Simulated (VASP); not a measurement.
# InSb (Imm2) in VASP: further runs

The runs below take InSb through single point, with r2SCAN.

Everything below comes from runs of VASP 6.6.1. Logs are shortened: lines on timing, memory, paths and dates and some standing lists are left out, and cuts for length are marked.

## (1) The cell of the first run

The structure is orthorhombic, space group Imm2 (No. 44). Conventional cell: a = 4.635 Å, b = 4.683 Å, c = 6.526 Å, α = 90.00°, β = 90.00°, γ = 90.00°. Within 3.7 Å of In (site symmetry mm2) lie 4 Sb at 2.84 to 2.85 Å. Within 3.7 Å of Sb (site symmetry mm2) lie 4 In at 2.84 to 2.85 Å.

## (2) Single point, r2SCAN (strained cell)

File POSCAR:

```
InSb
1.0
    0.0167212870      3.2944784616      3.2632119421
    3.2944784616      0.0167212870      3.2632119421
    3.3111997485      3.3111997485     -0.0000000001
In Sb
1 1
Direct
    0.0008252227      0.0008252227     -0.0008252227
    0.2491747773      0.2491747773      0.2508252227
```

File INCAR.step1:

```
PREC = Accurate ; ENCUT = 550
ISMEAR = 0 ; SIGMA = 0.1
LREAL = F ; LASPH = T
NELM = 120 ; NBANDS = 16
GGA = PE ; ALGO = Normal
EDIFF = 1E-5 ; LWAVE = T
LCHARG = F ; GGA_COMPAT = F
```

File INCAR.step2:

```
PREC = Accurate ; ENCUT = 550
EDIFF = 1E-6 ; ISMEAR = 0
SIGMA = 0.1 ; LREAL = F
LASPH = T ; NELM = 120
ALGO = Normal ; ISIF = 2
LWAVE = F ; LCHARG = F
METAGGA = R2SCAN ; LMIXTAU = T
NBANDS = 16 ; ISTART = 1
GGA_COMPAT = F
```

File KPOINTS:

```
Automatic mesh
0
Gamma
  10 10 10
```

Potentials or basis: VASP PAW PBE potentials, release 64 (In_d, Sb).

Run with:

```bash
cat potpaw_PBE.64/In_d/POTCAR potpaw_PBE.64/Sb/POTCAR > POTCAR
cp INCAR.step1 INCAR
mpirun -np 1 vasp_std > vasp.out
cp INCAR.step2 INCAR
mpirun -np 1 vasp_std > vasp.out
```

OUTCAR:

```text
PREC = Accurate
   ENCUT = 550
   EDIFF = 1E-6
   ISMEAR = 0
   LREAL = F
   LASPH = T
   NELM = 120
   ISIF = 2
   METAGGA = R2SCAN
   ISTART = 1

 ion  position               nearest neighbor table
   1  0.001  0.001  0.999-   2 2.84   2 2.84   2 2.85   2 2.85
   2  0.249  0.249  0.251-   1 2.84   1 2.84   1 2.85   1 2.85

  LATTYP: Found a body centered orthorhombic cell.
 ALAT       =     4.6354486505
 B/A-ratio  =     1.0102028833
 C/A-ratio  =     1.4079379099

  Lattice vectors:

 A1 = (   3.2944784615,   0.0167212869,  -3.2632119422)
 A2 = (  -3.2944784616,  -0.0167212870,  -3.2632119421)
 A3 = (   0.0167212870,   3.2944784616,   3.2632119421)

Analysis of symmetry for initial positions (statically):
=====================================================================
 Subroutine PRICEL returns:
 Original cell was already a primitive cell.

 Routine SETGRP: Setting up the symmetry group for a
 body centered orthorhombic supercell.

 Subroutine GETGRP returns: Found  4 space group operations
 (whereof  4 operations were pure point group operations)
 out of a pool of  8 trial point group operations.

The static configuration has the point symmetry C_2v.

Analysis of symmetry for dynamics (positions and initial velocities):
=====================================================================
 Subroutine PRICEL returns:
 Original cell was already a primitive cell.

 Routine SETGRP: Setting up the symmetry group for a
 body centered orthorhombic supercell.

 Subroutine GETGRP returns: Found  4 space group operations
 (whereof  4 operations were pure point group operations)
 out of a pool of  8 trial point group operations.

The dynamic configuration has the point symmetry C_2v.

 Subroutine INISYM returns: Found  4 space group operations
 (whereof  4 operations are pure point group operations),
 and found     1 'primitive' translations

----------------------------------------------------------------------------------------

                                     Primitive cell

  volume of cell :      70.8333

  direct lattice vectors                    reciprocal lattice vectors
     0.016721287  3.294478462  3.263211942    -0.152543332  0.152543332  0.153223269
     3.294478462  0.016721287  3.263211942     0.152543332 -0.152543332  0.153223269
     3.311199748  3.311199748 -0.000000000     0.151002669  0.151002669 -0.153223269

  length of vectors
     4.637070208  4.637070208  4.682743592     0.264605945  0.264605945  0.262832613

  position of ions in fractional coordinates (direct lattice)
     0.000825223  0.000825223  0.999174777
     0.249174777  0.249174777  0.250825223

  ion indices of the primitive-cell ions
   primitive index   ion index
                 1           1
                 2           2

----------------------------------------------------------------------------------------

 KPOINTS: Automatic mesh

Automatic generation of k-mesh.
 Grid dimensions read from file:
 generate k-points for:   10   10   10

 Generating k-lattice:

  Cartesian coordinates                     Fractional coordinates (reciprocal lattice)
    -0.015254333  0.015254333  0.015322327     0.100000000  0.000000000  0.000000000
     0.015254333 -0.015254333  0.015322327     0.000000000  0.100000000  0.000000000
     0.015100267  0.015100267 -0.015322327     0.000000000  0.000000000  0.100000000

  Length of vectors
     0.026460595  0.026460595  0.026283261

  Shift w.r.t. Gamma in fractional coordinates (k-lattice)
     0.000000000  0.000000000  0.000000000

 Subroutine IBZKPT returns following result:
 ===========================================

 Found    171 irreducible k-points:

 Following reciprocal coordinates:
            Coordinates               Weight
  0.000000  0.000000  0.000000      1.000000
  0.100000  0.000000 -0.000000      4.000000
  0.200000  0.000000 -0.000000      4.000000
  0.300000  0.000000  0.000000      4.000000
  0.400000 -0.000000  0.000000      4.000000
  0.500000  0.000000  0.000000      2.000000
[... 16 lines left out ...]
  0.300000  0.300000  0.000000      2.000000
  0.400000  0.300000  0.000000      4.000000
 [... further k-points ...]
   k-points           NKPTS =    171   k-points in BZ     NKDIM =    171   number of bands    NBANDS=     16
   number of dos      NEDOS =    301   number of ions     NIONS =      2
   total plane-waves  NPLWV =  46656
   dimension x,y,z NGX =    36 NGY =   36 NGZ =   36
   dimension x,y,z NGXF=    72 NGYF=   72 NGZF=   72
   ions per type =               1   1
   NGX,Y,Z   is equivalent  to a cutoff of  12.91, 12.91, 12.78 a.u.
   NGXF,Y,Z  is equivalent  to a cutoff of  25.81, 25.81, 25.56 a.u.
 SYSTEM =  unknown system
   PREC   = accura    normal or accurate (medium, high low for compatibility)
   ISTART =      1    job   : 0-new  1-cont  2-samecut
   ICHARG =      0    charge: 1-file 2-atom 10-const
   ISPIN  =      1    spin polarized calculation?
   LNONCOLLINEAR =      F non collinear calculations
   LSORBIT =      F    spin-orbit coupling
   LASPH  =      T    aspherical Exc in radial PAW
   ENCUT  =  550.0 eV  40.42 Ry    6.36 a.u.   8.87  8.87  8.95*2*pi/ulx,y,z
   NELM   =    120;   NELMIN=  2; NELMDL=  0     # of ELM steps
   EDIFF  = 0.1E-05   stopping-criterion for ELM
   LREAL  =      F    real-space projection
   EDIFFG = 0.1E-04   stopping-criterion for IOM
   NSW    =      0    number of steps for IOM
   IBRION =     -1    ionic relax: 0-MD 1-quasi-New 2-CG
   NFREE  =      0    steps in history (QN), initial steepest desc. (CG)
   ISIF   =      2    stress and relaxation
   ISYM   =      2    0-nonsym 1-usesym 2-fastsym
   POTIM  = 0.5000    time-step for ionic-motion
   TEBEG  =    0.0;   TEEND  =   0.0 temperature during run
   PSTRESS=    0.0 pullay stress
   NELECT =      18.0000    total number of electrons
   NUPDOWN=      -1.0000    fix difference up-down
   EMIN   =  10.00;   EMAX   =-10.00  energy-range for DOS
   EFERMI =   0.00;   METHOD = LEGACY
   ISMEAR =     0;   SIGMA  =   0.10  broadening in eV -4-tet -1-fermi 0-gaus
   EFERMI_NEDOS =   21; number of points for ismear=-14 and -15
   IALGO  =     38    algorithm
   IMIX   =      4    mixing-type and parameters
     AMIX     =   0.40;   BMIX     =  1.00
     AMIX_MAG =   1.60;   BMIX_MAG =  1.00
  volume/ion in A,a.u.               =      35.42       239.00
  Fermi-wavevector in a.u.,A,eV,Ry     =   1.036939  1.959530 14.629561  1.075242
  Thomas-Fermi vector in A             =   2.171353
   LORBIT       =      0    0 simple, 1 ext, 2 COOP (PROOUT), +10 PAW based schemes
   METAGGA = R2SCAN    functional components
   LHFCALC =     F    Hartree Fock is set to
   AEXX    =    0.0000 exact exchange contribution
   IVDW    =     0    specifies the selected vdW correction
   LEPSILON=     F    determine dielectric tensor
   LRPA    =     F    only Hartree local field effects (RPA)
 non-spin polarized calculation
 Gauss-broadening in eV      SIGMA  =   0.10
  energy-cutoff  :      550.00
  volume of cell :       70.83
 maximum number of plane-waves:      2094
   NGX = 17   NGY = 17   NGZ = 17

 number of electron      18.0000001 magnetization

 Free energy of the ion-electron system (eV)
  ---------------------------------------------------
  ext. energy  EPLUGINS =         0.00000000
  ---------------------------------------------------
  free energy    TOTEN  =       -48.76692691 eV

  energy without entropy =      -48.76673250  energy(sigma->0) =      -48.76682970

 E-fermi :   4.5507     XC(G=0):  -9.0601

 val. band max:        4.5344067394   @ k =   0.0000   0.0000   0.0000
 cond. band min:       5.2043136619   @ k =   0.5000   0.0000   0.0000
 fundamental gap:      0.6699069226
 Fermi energy:         4.5507462998

 k-point     1 :       0.0000    0.0000    0.0000
  band No.  band energies     occupation
      1     -10.5193      2.00000
      2     -10.5183      2.00000
      3     -10.5168      2.00000
      4     -10.4292      2.00000
      5     -10.4274      2.00000
      6      -6.3645      2.00000
[... 8 lines left out ...]
     15      13.0473      0.00000
     16      13.1833      0.00000

 k-point     2 :       0.1000    0.0000   -0.0000
  band No.  band energies     occupation
      1     -10.5230      2.00000
      2     -10.5163      2.00000
      3     -10.5154      2.00000
      4     -10.4293      2.00000
      5     -10.4275      2.00000
      6      -6.2729      2.00000
[... 8 lines left out ...]
     15      12.4539      0.00000
     16      12.5770      0.00000

 k-point     3 :       0.2000    0.0000   -0.0000
  band No.  band energies     occupation
      1     -10.5341      2.00000
      2     -10.5112      2.00000
      3     -10.5105      2.00000
      4     -10.4294      2.00000
      5     -10.4276      2.00000
      6      -6.0090      2.00000
[... 8 lines left out ...]
     15      12.0679      0.00000
     16      12.1807      0.00000

 k-point     4 :       0.3000    0.0000    0.0000
  band No.  band energies     occupation
      1     -10.5478      2.00000
      2     -10.5053      2.00000
      3     -10.5048      2.00000
      4     -10.4289      2.00000
      5     -10.4271      2.00000
      6      -5.6151      2.00000
[... 8 lines left out ...]
     15      12.3394      0.00000
     16      12.4289      0.00000
[... 324 lines left out ...]
 k-point    22 :      -0.2000    0.2000    0.0000
  band No.  band energies     occupation
      1     -10.5539      2.00000
      2     -10.5031      2.00000
      3     -10.4993      2.00000
      4     -10.4297      2.00000
      5     -10.4279      2.00000
      6      -5.4764      2.00000
[... 8 lines left out ...]
     15      13.3159      0.00000
     16      13.7931      0.00000

 k-point    23 :       0.3000    0.3000    0.0000
  band No.  band energies     occupation
      1     -10.5680      2.00000
      2     -10.4925      2.00000
      3     -10.4909      2.00000
      4     -10.4402      2.00000
      5     -10.4213      2.00000
      6      -5.3416      2.00000
[... 8 lines left out ...]
     15      13.9988      0.00000
     16      14.6055      0.00000

 k-point    24 :       0.4000    0.3000    0.0000
  band No.  band energies     occupation
      1     -10.5768      2.00000
      2     -10.4881      2.00000
      3     -10.4856      2.00000
      4     -10.4418      2.00000
      5     -10.4205      2.00000
      6      -4.9978      2.00000
[... 8 lines left out ...]
     15      14.4835      0.00000
     16      14.9952      0.00000

 [... further k-points ...]

------------------------ aborting loop because EDIFF is reached ----------------------------------------

  FORCE on cell =-STRESS in cart. coord.  units (eV):
  Direction    XX          YY          ZZ          XY          YZ          ZX
  --------------------------------------------------------------------------------------
  -------------------------------------------------------------------------------------
  Total       -0.1467011     -0.1467011     -0.0238209     -0.1292024      0.0000000      0.0000000
  in kB       -3.3182294     -3.3182294     -0.5388047     -2.9224277      0.0000000      0.0000000
  external PRESSURE =      -2.3917545 kB  Pullay stress =       0.0000000 kB

 VOLUME and BASIS-vectors are now :
 -----------------------------------------------------------------------------
  energy-cutoff  :      550.00
  volume of cell :       70.83
      direct lattice vectors                 reciprocal lattice vectors
     0.016721287  3.294478462  3.263211942    -0.152543332  0.152543332  0.153223269
     3.294478462  0.016721287  3.263211942     0.152543332 -0.152543332  0.153223269
     3.311199748  3.311199748 -0.000000000     0.151002669  0.151002669 -0.153223269

 POSITION                                       TOTAL-FORCE (eV/Angst)
 -----------------------------------------------------------------------------------
      3.31120      3.31120      0.00539         0.000000      0.000000      0.000041
      1.65560      1.65560      1.62622        -0.000000     -0.000000     -0.000041
 -----------------------------------------------------------------------------------
    total drift:                               -0.000000     -0.000000     -0.000171

  FREE ENERGIE OF THE ION-ELECTRON SYSTEM (eV)
  ---------------------------------------------------
  free  energy   TOTEN  =       -48.7669269072 eV

  energy  without entropy=      -48.7667324985  energy(sigma->0) =      -48.76682970
```

Run time: 23 min. Hardware: 1 thread of Oxide Virtual Turin-like, shared host; peak memory 0.35 GiB.

What came out:

```yaml
Free_energy: -48.7669 eV
Pressure: -0.2 GPa
Band_gap_on_the_k_mesh: 0.02 eV
```

Levels at points of the mesh, in eV from the valence-band top:
| k point | band 7 | band 8 | band 9 | band 10 | band 11 | band 12 |
| --- | --- | --- | --- | --- | --- | --- |
| (0.00, 0.00, 0.00) | -0.07 | -0.04 | 0.00 | 0.02 | 3.18 | 3.19 |
| (0.50, 0.00, 0.00) | -5.59 | -1.07 | -0.98 | 0.69 | 4.03 | 4.09 |
| (0.50, 0.50, 0.00) | -5.88 | -2.32 | -2.22 | 1.46 | 1.63 | 8.45 |
| (0.00, 0.00, 0.50) | -5.61 | -1.00 | -0.97 | 0.78 | 4.08 | 4.11 |
| (0.50, 0.00, 0.50) | -5.92 | -2.22 | -2.22 | 1.58 | 1.64 | 8.43 |

Caveat: the cell differs from its parent crystal (strained cell); the smearing spreads over this small gap; semilocal functionals underestimate gaps, and a narrow one can read as zero; the PAW data sets were made with another functional, which shifts forces and pressure a little; spin-orbit coupling is left out, which moves the levels of the heavy elements.

## (3) Single point, r2SCAN (strained cell)

File POSCAR:

```
InSb
1.0
    0.0166130906      3.2945866579      3.2624381172
    3.2945866579      0.0166130906      3.2624381172
    3.3111997485      3.3111997485      0.0000000000
In Sb
1 1
Direct
    0.0008252227      0.0008252227     -0.0008252227
    0.2491747773      0.2491747773      0.2508252227
```

File INCAR.step1:

```
SYSTEM = InSb
ALGO = Normal
EDIFF = 1E-5
ENCUT = 550
GGA = PE
GGA_COMPAT = .FALSE.
ISMEAR = 0
LASPH = .TRUE.
LCHARG = .FALSE.
LREAL = .FALSE.
LWAVE = .TRUE.
NBANDS = 16
NELM = 120
PREC = Accurate
SIGMA = 0.1
```

File INCAR.step2:

```
SYSTEM = InSb
ALGO = Normal
EDIFF = 1E-6
ENCUT = 550
GGA_COMPAT = .FALSE.
ISIF = 2
ISMEAR = 0
ISTART = 1
LASPH = .TRUE.
LCHARG = .FALSE.
LMIXTAU = .TRUE.
LREAL = .FALSE.
LWAVE = .FALSE.
METAGGA = R2SCAN
NBANDS = 16
NELM = 120
PREC = Accurate
SIGMA = 0.1
```

File KPOINTS:

```
k-points
0
G
  10 10 10
  0 0 0
```

Potentials or basis: VASP PAW PBE potentials, release 64 (In_d, Sb).

Run with:

```bash
cat potpaw_PBE.64/In_d/POTCAR potpaw_PBE.64/Sb/POTCAR > POTCAR
cp INCAR.step1 INCAR
mpirun -np 1 vasp_std > vasp.out
cp INCAR.step2 INCAR
mpirun -np 1 vasp_std > vasp.out
```

Run time: 19 min. Hardware: 1 thread of Oxide Virtual Turin-like, shared host; peak memory 0.35 GiB.

The run converged. Its results:

```
Free energy            : -48.7669 eV
Pressure               : -0.2 GPa
Band gap on the k mesh : 0.02 eV
```

Stress tensor (GPa, compression positive):
```
-0.33 -0.29  0.00
-0.29 -0.33  0.00
 0.00  0.00 -0.04
```

Levels at points of the mesh, in eV from the valence-band top:
```csv
k point,band 5,band 6,band 7,band 8,band 9,band 10,band 11,band 12,band 13,band 14
"(0.00, 0.00, 0.00)",-14.94,-10.88,-0.07,-0.04,0.00,0.02,3.18,3.19,3.25,6.12
"(0.50, 0.00, 0.00)",-14.94,-9.52,-5.59,-1.07,-0.98,0.69,4.03,4.09,6.44,8.64
"(0.50, 0.50, 0.00)",-14.93,-8.91,-5.88,-2.32,-2.22,1.46,1.63,8.45,8.50,9.18
"(0.00, 0.00, 0.50)",-14.94,-9.55,-5.61,-1.00,-0.97,0.78,4.08,4.11,6.49,8.57
"(0.50, 0.00, 0.50)",-14.93,-8.94,-5.92,-2.22,-2.22,1.58,1.64,8.43,8.48,9.13
```

Caveat: the cell differs from its parent crystal (strained cell); the smearing spreads over this small gap; semilocal functionals underestimate gaps, and a narrow one can read as zero; the PAW data sets were made with another functional, which shifts forces and pressure a little; spin-orbit coupling is left out, which moves the levels of the heavy elements.

The gap in the log of VASP goes by the Fermi energy; the results here count the filled bands.